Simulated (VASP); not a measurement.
# K2CrCl4 (P1) in VASP: single point with BLYP

Aim: the single point of K2CrCl4 with BLYP.

Program: VASP 6.6.1. These are calculated values, not measurements. Logs are shortened: lines on timing, memory, paths and dates and some standing lists are left out, and cuts for length are marked.

## 1. The cell of the first run

The typed cell holds 14 atoms: a = 4.316 Å, b = 12.748 Å, c = 7.638 Å, α = 89.98°, β = 92.54°, γ = 89.89°.

## 2. Single point, BLYP

File INCAR:

```
SYSTEM = K2CrCl4
PREC = Accurate
ENCUT = 520
EDIFF = 1E-7
ISMEAR = 0
SIGMA = 0.0355
LREAL = .FALSE.
LASPH = .TRUE.
NELM = 100
ALGO = Normal
ISIF = 2
LWAVE = .FALSE.
LCHARG = .FALSE.
GGA = B5
ALDAX = 1.0
AGGAX = 1.0
AGGAC = 1.0
ALDAC = 0.0
NBANDS = 71
```

File KPOINTS:

```
Automatic mesh
0
Gamma
  4 2 3
  0.5 0 0.5
```

File POSCAR:

```
K2CrCl4
1.0
    4.3156500000      0.0039840000     -0.0030100000
    0.0117170000     12.7480990000      0.0030440000
   -0.3332220000      0.0015240000      7.6311280000
K Cl Cr
4 8 2
Direct
    0.5135280000      0.1799790000      0.4062720000
    0.4854070000      0.6822050000      0.1023340000
    0.4882520000      0.8259980000      0.5874330000
    0.5190630000      0.3224080000      0.9012800000
    0.0036900000      0.1971180000      0.1139130000
    0.9982430000      0.6993240000      0.3910860000
    0.9867900000      0.8043840000      0.8748490000
    0.0019130000      0.3034270000      0.6258460000
    0.4360000000      0.9527170000      0.2494960000
    0.5598380000      0.4540610000      0.2543290000
    0.5642570000      0.0449390000      0.7498530000
    0.4514490000      0.5473160000      0.7432650000
    0.9902000000      0.9963790000      0.9992040000
    0.0037730000      0.4997430000      0.4990660000
```

Potentials or basis: VASP PAW PBE potentials, release 64 (K_sv, Cl, Cr_pv).

The run is started by

```sh
> cat potpaw_PBE.64/K_sv/POTCAR potpaw_PBE.64/Cl/POTCAR potpaw_PBE.64/Cr_pv/POTCAR > POTCAR
> mpirun -np 1 vasp_std > vasp.out
```

OUTCAR:

```text
SYSTEM = K2CrCl4
   PREC = Accurate
   ENCUT = 520
   EDIFF = 1E-7
   ISMEAR = 0
   LREAL = .FALSE.
   LASPH = .TRUE.
   NELM = 100
   ISIF = 2
   GGA = B5

 ion  position               nearest neighbor table
   1  0.514  0.180  0.406-   8 3.07   5 3.07  11 3.14   9 3.15   5 3.15   8 3.24
   2  0.485  0.682  0.102-   6 3.06   7 3.12   6 3.12  10 3.14  12 3.24   7 3.24
   3  0.488  0.826  0.587-   6 3.01   7 3.02   9 3.04  11 3.07   6 3.16   7 3.16
   4  0.519  0.322  0.901-   8 3.01   8 3.04   5 3.04  12 3.12  10 3.18   5 3.24
   5  0.004  0.197  0.114-  13 2.71   4 3.04   1 3.07   1 3.15   4 3.24
   6  0.998  0.699  0.391-  14 2.67   3 3.01   2 3.06   2 3.12   3 3.16
   7  0.987  0.804  0.875-  13 2.63   3 3.02   2 3.12   3 3.16   2 3.24
   8  0.002  0.303  0.626-  14 2.68   4 3.01   4 3.04   1 3.07   1 3.24
   9  0.436  0.953  0.249-  13 2.71   3 3.04   1 3.15
  10  0.560  0.454  0.254-  14 2.68   2 3.14   4 3.18
  11  0.564  0.045  0.750-  13 2.66   3 3.07   1 3.14
  12  0.451  0.547  0.743-  14 2.70   4 3.12   2 3.24
  13  0.990  0.996  0.999-   7 2.63  11 2.66   5 2.71   9 2.71
  14  0.004  0.500  0.499-   6 2.67  10 2.68   8 2.68  12 2.70

  LATTYP: Found a triclinic cell.
 ALAT       =     4.3156528886
 B/A-ratio  =     3.1168535548
 C/A-ratio  =     1.7699291731
 COS(alpha) =     0.0145970135
 COS(beta)  =     0.0443211651
 COS(gamma) =     0.3190905700

  Lattice vectors:

 A1 = (   4.3156500000,   0.0039840000,  -0.0030100000)
 A2 = (   4.3039330000, -12.7441150000,  -0.0060540000)
 A3 = (   0.3332220000,  -0.0015240000,  -7.6311280000)

Analysis of symmetry for initial positions (statically):
=====================================================================
 Subroutine PRICEL returns:
 Original cell was already a primitive cell.

 Routine SETGRP: Setting up the symmetry group for a
 triclinic supercell.

 Subroutine GETGRP returns: Found  1 space group operations
 (whereof  1 operations were pure point group operations)
 out of a pool of  2 trial point group operations.

The static configuration has the point symmetry C_1 .

Analysis of symmetry for dynamics (positions and initial velocities):
=====================================================================
 Subroutine PRICEL returns:
 Original cell was already a primitive cell.

 Routine SETGRP: Setting up the symmetry group for a
 triclinic supercell.

 Subroutine GETGRP returns: Found  1 space group operations
 (whereof  1 operations were pure point group operations)
 out of a pool of  2 trial point group operations.

The dynamic configuration has the point symmetry C_1 .

 Subroutine INISYM returns: Found  1 space group operations
 (whereof  1 operations are pure point group operations),
 and found     1 'primitive' translations

----------------------------------------------------------------------------------------

                                     Primitive cell

  volume of cell :     419.8235

  direct lattice vectors                    reciprocal lattice vectors
     4.315650000  0.003984000 -0.003010000     0.231722061 -0.000215396  0.010118454
     0.011717000 12.748099000  0.003044000    -0.000072428  0.078443139 -0.000018828
    -0.333222000  0.001524000  7.631128000     0.000091429 -0.000031375  0.131046225

  length of vectors
     4.315652889 12.748104748  7.638399949     0.231942974  0.078443175  0.131046260

  position of ions in fractional coordinates (direct lattice)
     0.513528000  0.179979000  0.406272000
     0.485407000  0.682205000  0.102334000
     0.488252000  0.825998000  0.587433000
     0.519063000  0.322408000  0.901280000
     0.003690000  0.197118000  0.113913000
     0.998243000  0.699324000  0.391086000
     0.986790000  0.804384000  0.874849000
     0.001913000  0.303427000  0.625846000
     0.436000000  0.952717000  0.249496000
     0.559838000  0.454061000  0.254329000
     0.564257000  0.044939000  0.749853000
     0.451449000  0.547316000  0.743265000
     0.990200000  0.996379000  0.999204000
     0.003773000  0.499743000  0.499066000

  ion indices of the primitive-cell ions
   primitive index   ion index
                 1           1
                 2           2
[... 25 lines left out ...]
    -0.000036214  0.039221570 -0.000009414    -0.000000000  0.500000000 -0.000000000
     0.000030476 -0.000010458  0.043682075     0.000000000 -0.000000000  0.333333333

  Length of vectors
     0.057985744  0.039221588  0.043682087

  Shift w.r.t. Gamma in fractional coordinates (k-lattice)
     0.500000000  0.000000000  0.500000000

 Subroutine IBZKPT returns following result:
 ===========================================

 Found     12 irreducible k-points:

 Following reciprocal coordinates:
            Coordinates               Weight
  0.125000 -0.000000  0.166667      2.000000
  0.375000 -0.000000  0.166667      2.000000
 -0.375000  0.000000  0.166667      2.000000
 -0.125000  0.000000  0.166667      2.000000
  0.125000  0.500000  0.166667      2.000000
  0.375000  0.500000  0.166667      2.000000
 -0.375000  0.500000  0.166667      2.000000
 -0.125000  0.500000  0.166667      2.000000
  0.125000  0.000000  0.500000      2.000000
  0.375000 -0.000000  0.500000      2.000000
  0.125000  0.500000  0.500000      2.000000
  0.375000  0.500000  0.500000      2.000000
   k-points           NKPTS =     12   k-points in BZ     NKDIM =     12   number of bands    NBANDS=     71
   number of dos      NEDOS =    301   number of ions     NIONS =     14
   total plane-waves  NPLWV = 184320
   dimension x,y,z NGX =    32 NGY =   96 NGZ =   60
   dimension x,y,z NGXF=    64 NGYF=  192 NGZF=  120
   ions per type =               4   8   2
   NGX,Y,Z   is equivalent  to a cutoff of  12.33, 12.52, 13.06 a.u.
   NGXF,Y,Z  is equivalent  to a cutoff of  24.65, 25.04, 26.12 a.u.
 SYSTEM =  K2CrCl4
   PREC   = accura    normal or accurate (medium, high low for compatibility)
   ISTART =      0    job   : 0-new  1-cont  2-samecut
   ICHARG =      2    charge: 1-file 2-atom 10-const
   ISPIN  =      1    spin polarized calculation?
   LNONCOLLINEAR =      F non collinear calculations
   LSORBIT =      F    spin-orbit coupling
   LASPH  =      T    aspherical Exc in radial PAW
   ENCUT  =  520.0 eV  38.22 Ry    6.18 a.u.   8.02 23.70 14.20*2*pi/ulx,y,z
   NELM   =    100;   NELMIN=  2; NELMDL= -5     # of ELM steps
   EDIFF  = 0.1E-06   stopping-criterion for ELM
   LREAL  =      F    real-space projection
   EDIFFG = 0.1E-05   stopping-criterion for IOM
   NSW    =      0    number of steps for IOM
   IBRION =     -1    ionic relax: 0-MD 1-quasi-New 2-CG
   NFREE  =      0    steps in history (QN), initial steepest desc. (CG)
   ISIF   =      2    stress and relaxation
   ISYM   =      2    0-nonsym 1-usesym 2-fastsym
   POTIM  = 0.5000    time-step for ionic-motion
   TEBEG  =    0.0;   TEEND  =   0.0 temperature during run
   PSTRESS=    0.0 pullay stress
   NELECT =     116.0000    total number of electrons
   NUPDOWN=      -1.0000    fix difference up-down
   EMIN   =  10.00;   EMAX   =-10.00  energy-range for DOS
   EFERMI =   0.00;   METHOD = LEGACY
   ISMEAR =     0;   SIGMA  =   0.04  broadening in eV -4-tet -1-fermi 0-gaus
   EFERMI_NEDOS =   21; number of points for ismear=-14 and -15
   IALGO  =     38    algorithm
   IMIX   =      4    mixing-type and parameters
     AMIX     =   0.40;   BMIX     =  1.00
     AMIX_MAG =   1.60;   BMIX_MAG =  1.00
  volume/ion in A,a.u.               =      29.99       202.36
  Fermi-wavevector in a.u.,A,eV,Ry     =   1.066282  2.014980 15.469231  1.136956
  Thomas-Fermi vector in A             =   2.201861
   LORBIT       =      0    0 simple, 1 ext, 2 COOP (PROOUT), +10 PAW based schemes
   GGA     = B5    functional components
   LHFCALC =     F    Hartree Fock is set to
   AEXX    =    0.0000 exact exchange contribution
   IVDW    =     0    specifies the selected vdW correction
   LEPSILON=     F    determine dielectric tensor
   LRPA    =     F    only Hartree local field effects (RPA)
 non-spin polarized calculation
 Gauss-broadening in eV      SIGMA  =   0.04
  energy-cutoff  :      520.00
  volume of cell :      419.82
 maximum number of plane-waves:     11336
   NGX = 17   NGY = 47   NGZ = 29

 number of electron     116.0000000 magnetization

 Free energy of the ion-electron system (eV)
  ---------------------------------------------------
  ext. energy  EPLUGINS =         0.00000000
  ---------------------------------------------------
  free energy    TOTEN  =       -48.71156956 eV

  energy without entropy =      -48.64340823  energy(sigma->0) =      -48.67748889

 E-fermi :   1.3100     XC(G=0):  -7.4449

 val. band max:        1.3091218353   @ k =  -0.3750   0.0000   0.1667
 cond. band min:       1.3118189164   @ k =  -0.3750   0.5000   0.1667
 fundamental gap:      0.0026970812
 Fermi energy:         1.3100225810

 k-point     1 :       0.1250   -0.0000    0.1667
  band No.  band energies     occupation
      1     -41.7091      2.00000
      2     -41.7076      2.00000
      3     -41.6666      2.00000
      4     -41.6600      2.00000
      5     -41.5340      2.00000
      6     -41.5302      2.00000
[... 865 lines left out ...]
     69       6.5924      0.00000
     70       6.6597      0.00000
 [bands above 70 left out]

------------------------ aborting loop because EDIFF is reached ----------------------------------------

  FORCE on cell =-STRESS in cart. coord.  units (eV):
  Direction    XX          YY          ZZ          XY          YZ          ZX
  --------------------------------------------------------------------------------------
  -------------------------------------------------------------------------------------
  Total       -5.6769364     -7.5692747     -4.8006450     -0.1191370     -0.1803700     -0.7056980
  in kB      -21.6649580    -28.8867105    -18.3207569     -0.4546640     -0.6883479     -2.6931634
  external PRESSURE =     -22.9574751 kB  Pullay stress =       0.0000000 kB

 VOLUME and BASIS-vectors are now :
 -----------------------------------------------------------------------------
  energy-cutoff  :      520.00
  volume of cell :      419.82
      direct lattice vectors                 reciprocal lattice vectors
     4.315650000  0.003984000 -0.003010000     0.231722061 -0.000215396  0.010118454
     0.011717000 12.748099000  0.003044000    -0.000072428  0.078443139 -0.000018828
    -0.333222000  0.001524000  7.631128000     0.000091429 -0.000031375  0.131046225

 POSITION                                       TOTAL-FORCE (eV/Angst)
 -----------------------------------------------------------------------------------
      2.08294      2.29706      3.09932        -0.026559      0.082378     -0.027334
      2.06874      8.69891      0.78154         0.002079      0.059360     -0.137634
      1.92106     10.53274      4.48382        -0.006262     -0.127185      0.099203
      1.94355      4.11353      6.87720        -0.071095     -0.052620      0.159046
     -0.01972      2.51307      0.86987         0.040960     -1.099709     -0.328607
      4.18594      8.91962      2.98355        -0.078927     -1.142086      0.245245
      3.97655     10.25963      6.67556         0.060986      1.001535      0.614556
     -0.19673      3.86908      4.77683         0.100603      1.024525     -0.635037
      1.80965     12.14745      1.90552        -0.212657      0.287511     -1.317183
      2.33664      5.79103      1.94051         0.207681      0.284828      1.193570
      2.18579      0.57628      5.72066         0.242131     -0.210234      1.218746
      1.70704      6.98017      5.67226        -0.214994     -0.266731     -1.143675
      3.95207     12.70741      7.62511        -0.016098      0.097065     -0.062176
     -0.14416      6.37155      3.80995        -0.027849      0.061363      0.121279
 -----------------------------------------------------------------------------------
    total drift:                                0.001103      0.000574     -0.001560

  FREE ENERGIE OF THE ION-ELECTRON SYSTEM (eV)
  ---------------------------------------------------
  free  energy   TOTEN  =       -48.7115695601 eV

  energy  without entropy=      -48.6434082282  energy(sigma->0) =      -48.67748889
```

Run time: 55 min. Hardware: 1 thread of Intel Xeon Platinum 8375C at 2.90GHz (Ice Lake), shared host; peak memory 0.58 GiB.

Results:

* Free energy: -48.7116 eV
* Pressure: -2.3 GPa
* Largest force: 1.365 eV/Å
* Band gap on the k mesh: zero (filled and empty bands overlap)

Forces in eV/Å, atoms in the order of the input:
```
K   -0.027  0.082 -0.027
K    0.002  0.059 -0.138
K   -0.006 -0.127  0.099
K   -0.071 -0.053  0.159
Cl   0.041 -1.100 -0.329
Cl  -0.079 -1.142  0.245
Cl   0.061  1.002  0.615
Cl   0.101  1.025 -0.635
Cl  -0.213  0.288 -1.317
Cl   0.208  0.285  1.194
Cl   0.242 -0.210  1.219
Cl  -0.215 -0.267 -1.144
Cr  -0.016  0.097 -0.062
Cr  -0.028  0.061  0.121
```

Stress tensor (GPa, compression positive):
```
-2.17 -0.05 -0.27
-0.05 -2.89 -0.07
-0.27 -0.07 -1.83
```

Levels at points of the mesh, in eV from the Fermi level:
```tsv
k point	band 56	band 57	band 58	band 59	band 60	band 61
(0.12, 0.00, 0.17)	-0.14	-0.02	-0.01	0.01	0.04	0.42
```

Caveat: the k points lie up to 0.36 Å⁻¹ apart; the PAW data sets were made with another functional, which shifts forces and pressure a little; the run has no spin polarisation; semilocal functionals often make such compounds metallic where correlation or magnetic order opens a gap, which also shifts bond lengths. Spin polarisation is off, so any magnetic state and its effect on volume and gap are missing.
